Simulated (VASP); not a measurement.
# Cu3O2 (R-3m) in VASP: notebook

The runs below take Cu3O2 through single point, with PBE.

Program: VASP 6.6.1. These are calculated values, not measurements. Logs are shortened: lines on timing, memory, paths and dates and some standing lists are left out, and cuts for length are marked.

### 1 The cell of the first run

Symmetry: R-3m, No. 166, trigonal system. The conventional cell has a = 5.926 Å, b = 5.926 Å, c = 6.587 Å, α = 90.00°, β = 90.00°, γ = 120.00°. Cu (site symmetry 2/m) has 2 O at 1.82 Å within 2.4 Å. Within 2.4 Å of O (site symmetry 3m) lie 3 Cu at 1.82 Å.

### 2 Single point, PBE

File INCAR:

```
PREC     = Accurate       # precision mode
ENCUT    = 1340           # plane-wave cutoff, eV
EDIFF    = 1E-6           # SCF threshold, eV
ISMEAR   = 0              # smearing method
SIGMA    = 0.1            # smearing width, eV
LREAL    = False          # projectors in reciprocal space
LASPH    = True           # aspherical terms in the spheres
NELM     = 120            # most SCF steps
ALGO     = Normal         # electronic algorithm
ISIF     = 2              # what is computed and relaxed
LWAVE    = False          # write WAVECAR
LCHARG   = False          # write CHGCAR
GGA      = PE             # functional
NBANDS   = 42             # bands
GGA_COMPAT= False
```

File KPOINTS:

```
Automatic mesh
0
Gamma
  6 6 6
```

File POSCAR:

```
Cu3O2
1.0
    2.9630035000      1.7106909000      2.1957922000
   -2.9630035000      1.7106909000      2.1957922000
    0.0000000000     -3.4213818000      2.1957922000
Cu O
3 2
Direct
    0.5000000000      0.0000000000      0.0000000000
    0.0000000000      0.5000000000      0.0000000000
    0.0000000000      0.0000000000      0.5000000000
    0.2629700000      0.2629700000      0.2629700000
    0.7370300000      0.7370300000      0.7370300000
```

Potentials or basis: VASP PAW PBE potentials, release 64 (Cu_sv_GW, O_h).

The run is started by

```
$ cat potpaw_PBE.64/Cu_sv_GW/POTCAR potpaw_PBE.64/O_h/POTCAR > POTCAR
$ mpirun -np 1 vasp_std > vasp.out
```

OUTCAR:

```text
PREC = Accurate
   ENCUT = 1340
   EDIFF = 1E-6
   ISMEAR = 0
   LREAL = False
   LASPH = True
   NELM = 120
   ISIF = 2
   GGA = PE

 ion  position               nearest neighbor table
   1  0.500  0.000  0.000-   4 1.82   5 1.82
   2  0.000  0.500  0.000-   4 1.82   5 1.82
   3  0.000  0.000  0.500-   4 1.82   5 1.82
   4  0.263  0.263  0.263-   1 1.82   2 1.82   3 1.82
   5  0.737  0.737  0.737-   1 1.82   2 1.82   3 1.82

  LATTYP: Found a trigonal (rhomboedric) cell.
 ALAT       =     4.0653851579
 COS(alpha) =    -0.0624070160

  Lattice vectors:

 A1 = (   2.9630035000,   1.7106909000,   2.1957922000)
 A2 = (  -2.9630035000,   1.7106909000,   2.1957922000)
 A3 = (   0.0000000000,  -3.4213818000,   2.1957922000)

Analysis of symmetry for initial positions (statically):
=====================================================================
 Subroutine PRICEL returns:
 Original cell was already a primitive cell.

 Routine SETGRP: Setting up the symmetry group for a
 trigonal (rhombohedral) supercell.

 Subroutine GETGRP returns: Found 12 space group operations
 (whereof 12 operations were pure point group operations)
 out of a pool of 12 trial point group operations.

The static configuration has the point symmetry D_3d.

Analysis of symmetry for dynamics (positions and initial velocities):
=====================================================================
 Subroutine PRICEL returns:
 Original cell was already a primitive cell.

 Routine SETGRP: Setting up the symmetry group for a
 trigonal (rhombohedral) supercell.

 Subroutine GETGRP returns: Found 12 space group operations
 (whereof 12 operations were pure point group operations)
 out of a pool of 12 trial point group operations.

The dynamic configuration has the point symmetry D_3d.

 Subroutine INISYM returns: Found 12 space group operations
 (whereof 12 operations are pure point group operations),
 and found     1 'primitive' translations

----------------------------------------------------------------------------------------

                                     Primitive cell

  volume of cell :      66.7800

  direct lattice vectors                    reciprocal lattice vectors
     2.963003500  1.710690900  2.195792200     0.168747691  0.097426523  0.151805500
    -2.963003500  1.710690900  2.195792200    -0.168747691  0.097426523  0.151805500
     0.000000000 -3.421381800  2.195792200     0.000000000 -0.194853046  0.151805500

  length of vectors
     4.065385158  4.065385158  4.065385198     0.247007329  0.247007329  0.247007327

  position of ions in fractional coordinates (direct lattice)
     0.500000000  0.000000000  0.000000000
     0.000000000  0.500000000  0.000000000
     0.000000000  0.000000000  0.500000000
     0.262970000  0.262970000  0.262970000
     0.737030000  0.737030000  0.737030000

  ion indices of the primitive-cell ions
   primitive index   ion index
                 1           1
                 2           2
                 3           3
                 4           4
                 5           5

----------------------------------------------------------------------------------------

 KPOINTS: Automatic mesh

Automatic generation of k-mesh.
 Grid dimensions read from file:
 generate k-points for:    6    6    6

 Generating k-lattice:

  Cartesian coordinates                     Fractional coordinates (reciprocal lattice)
     0.028124615  0.016237754  0.025300917     0.166666667  0.000000000  0.000000000
    -0.028124615  0.016237754  0.025300917     0.000000000  0.166666667  0.000000000
     0.000000000 -0.032475508  0.025300917     0.000000000  0.000000000  0.166666667

  Length of vectors
     0.041167888  0.041167888  0.041167888

  Shift w.r.t. Gamma in fractional coordinates (k-lattice)
     0.000000000  0.000000000  0.000000000

 Subroutine IBZKPT returns following result:
 ===========================================

 Found     32 irreducible k-points:

 Following reciprocal coordinates:
            Coordinates               Weight
  0.000000  0.000000  0.000000      1.000000
  0.166667 -0.000000 -0.000000      6.000000
  0.333333 -0.000000  0.000000      6.000000
  0.500000  0.000000 -0.000000      3.000000
  0.166667  0.166667 -0.000000      6.000000
  0.333333  0.166667 -0.000000     12.000000
[... 16 lines left out ...]
  0.500000  0.500000  0.166667      6.000000
 -0.333333  0.500000  0.166667     12.000000
 [... further k-points ...]
   k-points           NKPTS =     32   k-points in BZ     NKDIM =     32   number of bands    NBANDS=     42
   number of dos      NEDOS =    301   number of ions     NIONS =      5
   total plane-waves  NPLWV = 125000
   dimension x,y,z NGX =    50 NGY =   50 NGZ =   50
   dimension x,y,z NGXF=   100 NGYF=  100 NGZF=  100
   ions per type =               3   2
   NGX,Y,Z   is equivalent  to a cutoff of  20.45, 20.45, 20.45 a.u.
   NGXF,Y,Z  is equivalent  to a cutoff of  40.89, 40.89, 40.89 a.u.
 SYSTEM =  unknown system
   PREC   = accura    normal or accurate (medium, high low for compatibility)
   ISTART =      0    job   : 0-new  1-cont  2-samecut
   ICHARG =      2    charge: 1-file 2-atom 10-const
   ISPIN  =      1    spin polarized calculation?
   LNONCOLLINEAR =      F non collinear calculations
   LSORBIT =      F    spin-orbit coupling
   LASPH  =      T    aspherical Exc in radial PAW
   ENCUT  = 1340.0 eV  98.49 Ry    9.92 a.u.  12.13 12.13 12.13*2*pi/ulx,y,z
   NELM   =    120;   NELMIN=  2; NELMDL= -5     # of ELM steps
   EDIFF  = 0.1E-05   stopping-criterion for ELM
   LREAL  =      F    real-space projection
   EDIFFG = 0.1E-04   stopping-criterion for IOM
   NSW    =      0    number of steps for IOM
   IBRION =     -1    ionic relax: 0-MD 1-quasi-New 2-CG
   NFREE  =      0    steps in history (QN), initial steepest desc. (CG)
   ISIF   =      2    stress and relaxation
   ISYM   =      2    0-nonsym 1-usesym 2-fastsym
   POTIM  = 0.5000    time-step for ionic-motion
   TEBEG  =    0.0;   TEEND  =   0.0 temperature during run
   PSTRESS=    0.0 pullay stress
   NELECT =      69.0000    total number of electrons
   NUPDOWN=      -1.0000    fix difference up-down
   EMIN   =  10.00;   EMAX   =-10.00  energy-range for DOS
   EFERMI =   0.00;   METHOD = LEGACY
   ISMEAR =     0;   SIGMA  =   0.10  broadening in eV -4-tet -1-fermi 0-gaus
   EFERMI_NEDOS =   21; number of points for ismear=-14 and -15
   IALGO  =     38    algorithm
   IMIX   =      4    mixing-type and parameters
     AMIX     =   0.40;   BMIX     =  1.00
     AMIX_MAG =   1.60;   BMIX_MAG =  1.00
  volume/ion in A,a.u.               =      13.36        90.13
  Fermi-wavevector in a.u.,A,eV,Ry     =   1.655042  3.127577 37.268608  2.739165
  Thomas-Fermi vector in A             =   2.743206
   LORBIT       =      0    0 simple, 1 ext, 2 COOP (PROOUT), +10 PAW based schemes
   GGA     = PE    functional components
   LHFCALC =     F    Hartree Fock is set to
   AEXX    =    0.0000 exact exchange contribution
   IVDW    =     0    specifies the selected vdW correction
   LEPSILON=     F    determine dielectric tensor
   LRPA    =     F    only Hartree local field effects (RPA)
 non-spin polarized calculation
 Gauss-broadening in eV      SIGMA  =   0.10
  energy-cutoff  :     1340.00
  volume of cell :       66.78
 maximum number of plane-waves:      7464
 NGX is ok and might be reduce to    50

 number of electron      68.9999987 magnetization

 Free energy of the ion-electron system (eV)
  ---------------------------------------------------
  ext. energy  EPLUGINS =         0.00000000
  ---------------------------------------------------
  free energy    TOTEN  =       -23.38083991 eV

  energy without entropy =      -23.34863835  energy(sigma->0) =      -23.36473913

 E-fermi :   3.5624     XC(G=0): -10.8967

 val. band max:        3.5620457436   @ k =  -0.3333  -0.3333   0.1667
 cond. band min:       3.5746509412   @ k =   0.5000   0.3333   0.3333
 fundamental gap:      0.0126051976
 Fermi energy:         3.5624363457

 k-point     1 :       0.0000    0.0000    0.0000
  band No.  band energies     occupation
      1    -108.5999      2.00000
      2    -108.5972      2.00000
      3    -108.5972      2.00000
      4     -66.2431      2.00000
      5     -66.2311      2.00000
      6     -66.2311      2.00000
[... 34 lines left out ...]
     41      13.7926      0.00000
     42      15.1684      0.00000

 k-point     2 :       0.1667   -0.0000   -0.0000
  band No.  band energies     occupation
      1    -108.5997      2.00000
      2    -108.5974      2.00000
      3    -108.5972      2.00000
      4     -66.2424      2.00000
      5     -66.2318      2.00000
      6     -66.2311      2.00000
[... 34 lines left out ...]
     41      13.4508      0.00000
     42      14.9695      0.00000

 k-point     3 :       0.3333   -0.0000    0.0000
  band No.  band energies     occupation
      1    -108.5993      2.00000
      2    -108.5978      2.00000
      3    -108.5972      2.00000
      4     -66.2405      2.00000
      5     -66.2336      2.00000
      6     -66.2311      2.00000
[... 34 lines left out ...]
     41      13.3871      0.00000
     42      14.0467      0.00000

 k-point     4 :       0.5000    0.0000   -0.0000
  band No.  band energies     occupation
      1    -108.5990      2.00000
      2    -108.5981      2.00000
      3    -108.5972      2.00000
      4     -66.2391      2.00000
      5     -66.2351      2.00000
      6     -66.2311      2.00000
[... 844 lines left out ...]
     41      12.8629      0.00000
     42      15.0457      0.00000

 k-point    23 :       0.5000    0.5000    0.1667
  band No.  band energies     occupation
      1    -108.5985      2.00000
      2    -108.5983      2.00000
      3    -108.5976      2.00000
      4     -66.2413      2.00000
      5     -66.2335      2.00000
      6     -66.2306      2.00000
[... 34 lines left out ...]
     41      12.4092      0.00000
     42      15.9696      0.00000

 k-point    24 :      -0.3333    0.5000    0.1667
  band No.  band energies     occupation
      1    -108.5987      2.00000
      2    -108.5983      2.00000
      3    -108.5974      2.00000
      4     -66.2397      2.00000
      5     -66.2349      2.00000
      6     -66.2307      2.00000
[... 34 lines left out ...]
     41      12.4874      0.00000
     42      15.8373      0.00000

 [... further k-points ...]
[... 5 lines left out ...]
  --------------------------------------------------------------------------------------
  -------------------------------------------------------------------------------------
  Total        0.0090761      0.0090761     -0.0132888      0.0000000      0.0000000      0.0000000
  in kB        0.2177535      0.2177536     -0.3188234      0.0000000      0.0000000      0.0000000
  external PRESSURE =       0.0388946 kB  Pullay stress =       0.0000000 kB

 VOLUME and BASIS-vectors are now :
 -----------------------------------------------------------------------------
  energy-cutoff  :     1340.00
  volume of cell :       66.78
      direct lattice vectors                 reciprocal lattice vectors
     2.963003500  1.710690900  2.195792200     0.168747691  0.097426523  0.151805500
    -2.963003500  1.710690900  2.195792200    -0.168747691  0.097426523  0.151805500
     0.000000000 -3.421381800  2.195792200     0.000000000 -0.194853046  0.151805500

 POSITION                                       TOTAL-FORCE (eV/Angst)
 -----------------------------------------------------------------------------------
      1.48150      0.85535      1.09790        -0.000000      0.000000      0.000000
     -1.48150      0.85535      1.09790         0.000000      0.000000      0.000000
      0.00000     -1.71069      1.09790         0.000000      0.000000      0.000000
      0.00000      0.00000      1.73228        -0.000000     -0.000000      0.015236
      0.00000      0.00000      4.85509        -0.000000      0.000000     -0.015236
 -----------------------------------------------------------------------------------
    total drift:                               -0.000000      0.000000     -0.000000

  FREE ENERGIE OF THE ION-ELECTRON SYSTEM (eV)
  ---------------------------------------------------
  free  energy   TOTEN  =       -23.3808399124 eV

  energy  without entropy=      -23.3486383499  energy(sigma->0) =      -23.36473913
```

Wall time 5.9 min (1 thread of AMD EPYC 9R45 (Zen 5), shared host); peak memory 0.53 GiB.

Results:

| Item | Value |
| --- | --- |
| Free energy | -23.3808 eV |
| Pressure | 0.0 GPa |
| Largest force | 0.015 eV/Å |
| Band gap on the k mesh | zero (an odd number of electrons rules out a gap without spin polarisation) |

Forces in eV/Å, atoms in the order of the input:
```
Cu   0.000  0.000  0.000
Cu   0.000  0.000  0.000
Cu   0.000  0.000  0.000
O    0.000  0.000  0.015
O    0.000  0.000 -0.015
```

Levels at points of the mesh, in eV from the Fermi level:
| k point | band 32 | band 33 | band 34 | band 35 | band 36 | band 37 |
| --- | --- | --- | --- | --- | --- | --- |
| (0.00, 0.00, 0.00) | -1.30 | -0.74 | 0.32 | 0.32 | 1.63 | 2.88 |
| (0.50, 0.00, 0.00) | -1.32 | -0.95 | -0.48 | 0.19 | 3.40 | 3.52 |
| (0.50, 0.50, 0.00) | -1.33 | -1.02 | -0.54 | 0.06 | 3.05 | 3.69 |
| (0.50, 0.50, 0.50) | -1.38 | -0.48 | -0.48 | 0.07 | 3.84 | 4.74 |

With open d or f shells a metallic result of PBE can be an artefact of self-interaction; +U or a hybrid may open a gap.

### 3 Single point, PBE

This run uses another cell than the first one, of 13.47 Å³/atom.

File INCAR:

```
  ALGO = Normal
  EDIFF = 1E-6
  ENCUT = 600
  GGA = PE
  GGA_COMPAT = F
  ISIF = 2
  ISMEAR = -1
  LASPH = T
  LCHARG = T
  LELF = T
  LREAL = F
  LVHAR = T
  LWAVE = F
  NBANDS = 30
  NELM = 120
  PREC = Accurate
  SIGMA = 0.15
```

File KPOINTS:

```
k-points
0
Gamma
  12 12 12
```

File POSCAR:

```
Cu3O2
1.0
    2.9673509419      1.7132008651      2.2077630828
   -2.9673509419      1.7132008651      2.2077630828
    0.0000000000     -3.4264017302      2.2077630828
Cu O
3 2
Direct
    0.5000000000      0.0000000000      0.0000000000
    0.0000000000      0.5000000000      0.0000000000
    0.0000000000      0.0000000000      0.5000000000
    0.2616024352      0.2616024352      0.2616024352
    0.7383975648      0.7383975648      0.7383975648
```

Potentials or basis: VASP PAW PBE potentials, release 64 (Cu, O).

The run is started by

```
$ cat potpaw_PBE.64/Cu/POTCAR potpaw_PBE.64/O/POTCAR > POTCAR
$ mpirun -np 1 vasp_std > vasp.out
```

It took 6.7 min on 1 thread of Oxide Virtual Turin-like, shared host; peak memory 0.43 GiB.

Results (log left out):

```yaml
Free_energy: -23.2420 eV
Pressure: 0.8 GPa
Largest_force: 0.080 eV/Å
Band_gap_on_the_k_mesh: zero (an odd number of electrons rules out a gap without spin polarisation)
```

Forces on the atoms (eV/Å):
```
Cu   0.000  0.000  0.000
Cu   0.000  0.000  0.000
Cu   0.000  0.000  0.000
O    0.000  0.000  0.080
O    0.000  0.000 -0.080
```

Stress tensor (GPa, compression positive):
```
1.08 0.00 0.00
0.00 1.08 0.00
0.00 0.00 0.31
```

Levels at points of the mesh, in eV from the Fermi level:
```tsv
k point	band 21	band 22	band 23	band 24	band 25	band 26
(0.00, 0.00, 0.00)	-0.74	0.29	0.29	1.60	2.93	2.93
(0.50, 0.00, 0.00)	-0.95	-0.50	0.16	3.41	3.50	4.88
(0.50, 0.50, 0.00)	-1.02	-0.56	0.03	3.07	3.69	4.98
(0.50, 0.50, 0.50)	-0.51	-0.51	0.04	3.88	4.76	4.76
```
